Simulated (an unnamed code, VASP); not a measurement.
Two plane-wave programs on Al3CoRu2

```
Al Co Ru
1.0
     4.18843    0.00000    0.00000
    -2.09422    3.62729    0.00000
     0.00000    0.00000    5.13234
Al Co Ru
3 1 2
Direct
  0.66667 0.33333 0.83606
  0.33333 0.66667 0.16394
  0.00000 0.00000 0.50000
  0.00000 0.00000 0.00000
  0.66667 0.33333 0.32822
  0.33333 0.66667 0.67178
```

Alike in both runs: functional PBE; k mesh 12 × 12 × 8; occupations fermi-dirac, width 0.15 eV; no spin polarisation.

The unnamed code relaxed the structure, and its values are those at the end. VASP's run is a single point on that final structure, the one shown.

|  | VASP | unnamed code |
| --- | --- | --- |
| version | VASP 6.6.1 | unnamed code |
| potentials or method | VASP PAW PBE potentials, release 64 (Al, Co, Ru_pv) | scalar-relativistic, plane waves, PAW |
| plane-wave cutoff (eV) | 520 | 420 |
| valence electrons in the cell | 46 | 58 |

The unnamed code gave:

| Property | Result |
| --- | --- |
| gap on the k mesh at the Fermi level (eV) | none |
| pressure (GPa) | 0.0 |

Question: What did VASP give for the same quantities?

Answer: gap on the k mesh at the Fermi level (eV): none; pressure (GPa): -0.1.

A gap of «none» marks a metal or a gap that the smearing closes. With one functional, cell and mesh, what is left measures potentials, basis and numerics. VASP's potentials hold 46 valence electrons a cell and the unnamed code's 58, so a difference there can come from the potentials and not from the codes.

Time and hardware:

- unnamed code: 34 s of wall time on 1 thread of an AMD EPYC 9R45 (Zen 5), started by `dft run input.yaml --threads 1 --pin off --max-ram 2560MiB --backend cpu --events-out ev --progress --plain --runs-dir out`.

Each run was timed once on a host shared with other jobs, which can slow it. The unnamed code's time covers its whole relaxation, of 5 steps. The unnamed code was a development build. These times show the scale of the cost.
